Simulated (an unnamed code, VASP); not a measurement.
## One calculation of Al2GaAs3, two programs

Contents of INCAR:

```
SYSTEM = Al2GaAs3
ALGO = Normal
EDIFF = 1E-7
EDIFFG = -0.001
ENCUT = 500
GGA = PE
GGA_COMPAT = .False.
IBRION = 2
ISIF = 3
ISMEAR = 0
LASPH = .True.
LCHARG = .False.
LREAL = .False.
LWAVE = .False.
NELM = 120
NELMIN = 4
NSW = 80
PREC = Accurate
SIGMA = 0.01
```

The input KPOINTS:

```
k-points
0
Gamma
  12 12 4
  0 0 0
```

Contents of POSCAR:

```
Al2GaAs3
1.0
    4.0539518820     -0.0000000289      0.0000000000
   -2.0269759160      3.5108253300      0.0000000000
    0.0000000000      0.0000000000      9.9348302000
Al Ga As
2 1 3
Direct
    0.0000000000      0.0000000000      0.0003610000
    0.6666666667      0.3333333333      0.3333870000
    0.3333333333      0.6666666667      0.6662490000
    0.0000000000      0.0000000000      0.7508200000
    0.3333333333      0.6666666667      0.4158240000
    0.6666666667      0.3333333333      0.0833590000
```

Input for the unnamed code:

```yaml
crystal:
  lattice:
    - [4.053951882, -2.89e-08, 0.0]
    - [-2.026975916, 3.51082533, 0.0]
    - [0.0, 0.0, 9.9348302]
  atoms:
    - { symbol: Al, position: [0.0, 0.0, 0.000361] }
    - { symbol: Al, position: [0.6666666667, 0.3333333333, 0.333387] }
    - { symbol: Ga, position: [0.3333333333, 0.6666666667, 0.666249] }
    - { symbol: As, position: [0.0, 0.0, 0.75082] }
    - { symbol: As, position: [0.3333333333, 0.6666666667, 0.415824] }
    - { symbol: As, position: [0.6666666667, 0.3333333333, 0.083359] }
basis:
  ecutwfc: 420
kpoints:
  mp_grid: { grid: [12, 12, 4] }
hamiltonian:
  xc: pbe
scf:
  occupations: { method: fixed }
output:
  forces: true
  stress: true
  eigenvalues: true
  write_density: true
  write_potential: true
  elf: true
  volumetric_format: npy
relax:
  adjacent_minimum: "off"
  f_tol: 0.001
  max_steps: 60
  cell: { stress_tol: 0.01 }
```

Alike in both runs: task relaxation of cell and atoms; functional PBE; k mesh 12 × 12 × 4; no spin polarisation.

```csv
,VASP,unnamed code
version,VASP 6.6.1,unnamed code
potentials or method,"VASP PAW PBE potentials, release 64 (Al, Ga_d, As)","scalar-relativistic, plane waves, PAW"
plane-wave cutoff (eV),500,420
occupations,"gaussian, width 0.01 eV",fixed
valence electrons in the cell,34,64
```

|  | VASP | unnamed code | unnamed code less VASP |
| --- | --- | --- | --- |
| gap on the k mesh at the Fermi level, each at its own relaxed structure (eV) | 0.93 | 0.95 | +0.014 |
| relaxed volume (Å³/atom) | 23.63 | 23.57 | -0.057 |
| relaxed length of the cell vector where the two differ most in proportion (Å) | 4.058 | 4.055 | -0.0033 |

VASP's potentials hold 34 valence electrons a cell and the unnamed code's 64, so a difference there can come from the potentials and not from the codes.

How long it took:

- unnamed code: 23 s of wall time on 4 threads of an Intel Xeon Platinum 8488C (Sapphire Rapids), started by `dft run input.yaml --threads 4 --pin off --max-ram 8192MiB --backend cpu --events-out ev --progress --plain --runs-dir out`.

Each run was timed once on a shared host, so it is rough. The unnamed code's time covers its whole relaxation, of 4 steps. The unnamed code was a development build. These times show the scale of the cost.
